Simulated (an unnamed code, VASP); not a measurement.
# One calculation of Ti3O4, two programs

```
Ti O
1.0
     2.98564   -4.03035    0.00000
     2.98564    4.03035    0.00000
     0.00000    0.00000    2.96903
Ti O
3 4
Cartesian
  0.0000 0.0000 1.4845
  1.4928 -2.0152 0.0000
  1.4928 2.0152 0.0000
  4.5548 0.0000 0.0000
  2.9856 1.9436 1.4845
  1.4165 0.0000 0.0000
  2.9856 -1.9436 1.4845
```

Change from the starting cell: strain +0.0250 x Voigt [1, 0, 0, 0, 0, 0], atoms carried along.

Alike in both runs: task single point; functional PBEsol; k mesh 8 × 8 × 14; occupations gaussian, width 0.15 eV; no spin polarisation.

```csv
,VASP,unnamed code
version,VASP 6.6.1,unnamed code
potentials or method,"VASP PAW PBE potentials, release 64 (Ti_sv, O)","scalar-relativistic, plane waves, PAW"
plane-wave cutoff (eV),520,420
valence electrons in the cell,60,60
```

VASP gave:

```
gap on the k mesh at the Fermi level (eV)                     : none
pressure (GPa)                                                : -4.5
traceless stress, the component that is largest in VASP (GPa) : -3.10
rms of the force components (eV/Å)                            : 0.096
```

Question: Which values does the unnamed code return?

Answer: gap on the k mesh at the Fermi level (eV): none; pressure (GPa): -5.2; traceless stress, the component that is largest in VASP (GPa): -3.00; rms of the force components (eV/Å): 0.106.

VASP's potentials were made for PBE, not for PBEsol. Atom by atom the forces differ by 0.011 eV/Å (rms over components). A gap of «none» marks a metal or a gap that the smearing closes.

How long it took:

|  | VASP | unnamed code |
| --- | --- | --- |
| wall time | not given | 10 s |
| run on | 1 core | 2 threads |
| processor | AMD EPYC 9755 | Arm Neoverse V2 |
| launch command | `mpirun -np 1 vasp_std > vasp.out` | `dft run input.yaml --threads 2 --pin off --max-ram 5120MiB --backend cpu --events-out ev --progress --plain --runs-dir out` |

Each run was timed once on a shared host, so it is rough. A run may also have computed things that aren't shown. The unnamed code was a development build. These times show the scale of the cost.
